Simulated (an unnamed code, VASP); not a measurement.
## Two plane-wave programs on HPbNO4

Contents of POSCAR:

```
HPbNO4
1.0
    4.1992300000      0.1111700000      0.1681700000
    1.9160000000      3.8913200000      0.1256800000
    1.7608500000      1.2525900000      6.3726600000
H Pb N O
1 1 1 4
Direct
    0.8914500000      0.6820200000      0.6279600000
    0.1442600000      0.9287200000      0.8835200000
    0.2567000000      0.2886100000      0.3017100000
    0.8310800000      0.6505600000      0.7840500000
    0.3869400000      0.2238000000      0.1129500000
    0.3110400000      0.0357600000      0.4585600000
    0.0772600000      0.6063300000      0.3227500000
```

The input INCAR.step1:

```
SYSTEM = HPbNO4
PREC = Accurate ; ENCUT = 1000
EDIFF = 1E-5 ; ISMEAR = -1
SIGMA = 0.05 ; LREAL = .FALSE.
LASPH = .TRUE. ; NELM = 120
ALGO = Normal ; ISIF = 2
LWAVE = .TRUE. ; LCHARG = .FALSE.
NBANDS = 31 ; GGA = PE
GGA_COMPAT = .FALSE.
```

Contents of INCAR.step2:

```
SYSTEM = HPbNO4
PREC = Accurate ; ENCUT = 1000
EDIFF = 1E-6 ; ISMEAR = -1
SIGMA = 0.05 ; LREAL = .FALSE.
LASPH = .TRUE. ; NELM = 120
ALGO = Normal ; ISIF = 2
LWAVE = .FALSE. ; LCHARG = .FALSE.
GGA = B3 ; LHFCALC = .TRUE.
AEXX = 0.2 ; AGGAX = 0.72
AGGAC = 0.81 ; ALDAC = 0.19
PRECFOCK = Normal ; NBANDS = 31
ISTART = 1 ; GGA_COMPAT = .FALSE.
```

KPOINTS

```
Automatic mesh
0
G
  3 3 2
  0 0 0
```

input.yaml

```yaml
crystal:
  lattice:
    - [4.19923, 0.11117, 0.16817]
    - [1.916, 3.89132, 0.12568]
    - [1.76085, 1.25259, 6.37266]
  atoms:
    - { symbol: H, position: [0.89145, 0.68202, 0.62796] }
    - { symbol: Pb, position: [0.14426, 0.92872, 0.88352] }
    - { symbol: "N", position: [0.2567, 0.28861, 0.30171] }
    - { symbol: O, position: [0.83108, 0.65056, 0.78405] }
    - { symbol: O, position: [0.38694, 0.2238, 0.11295] }
    - { symbol: O, position: [0.31104, 0.03576, 0.45856] }
    - { symbol: O, position: [0.07726, 0.60633, 0.32275] }
hamiltonian:
  xc: b3lyp
  pseudopotentials: { kind: paw, paw: { folder: soft_1 } }
kpoints:
  mp_grid: { grid: [3, 3, 2] }
scf:
  occupations: { method: fermi_dirac, width: 0.05 }
output:
  forces: true
  stress: true
  eigenvalues: true
```

Alike in both runs: task single point; functional B3LYP; k mesh 3 × 3 × 2; occupations fermi-dirac, width 0.05 eV; no spin polarisation.

|  | VASP | unnamed code |
| --- | --- | --- |
| version | VASP 6.6.1 | unnamed code |
| potentials or method | VASP PAW PBE potentials, release 64 (H_h, Pb_d, N_h, O_h) | unnamed-code PAW soft_1 |
| plane-wave cutoff (eV) | 1000 | 420 |
| valence electrons in the cell | 44 | 44 |

|  | VASP | unnamed code | unnamed code less VASP |
| --- | --- | --- | --- |
| gap on the k mesh at the Fermi level (eV) | 4.49 | 4.48 | -0.006 |
| least direct gap on the mesh (eV) | 4.49 | 4.48 | -0.006 |
| rms of the force components (eV/Å) | 0.354 | 0.424 | +0.0700 |

VASP's potentials were made for PBE, not for B3LYP. Atom by atom the forces differ by 0.072 eV/Å (rms over components).

The k mesh is coarse, so the values compare programs but aren't converged. Spin-orbit coupling is off throughout. Noted on the unnamed code's run: odd divisions of the mesh miss points on the zone boundary, where band edges often lie, so the gap on the mesh can be too wide.

Cost of the runs:

|  | VASP | unnamed code |
| --- | --- | --- |
| wall time | not given | 5.9 s |
| run on | 1 core | 8 threads |
| processor | Intel Xeon Platinum 8259CL (Skylake/Cascade Lake) | Intel Xeon 6975P-C (Granite Rapids) |
| launch command | `mpirun -np 1 vasp_std > vasp.out` | `dft run input.yaml --threads 8 --pin off --max-ram 20480MiB --backend cpu --events-out ev --progress --plain --runs-dir out` |

Each time is that of a single run on a shared host, so it is rough. A time includes anything else that the run computed. The unnamed code was a development build. These times show the scale of the cost.
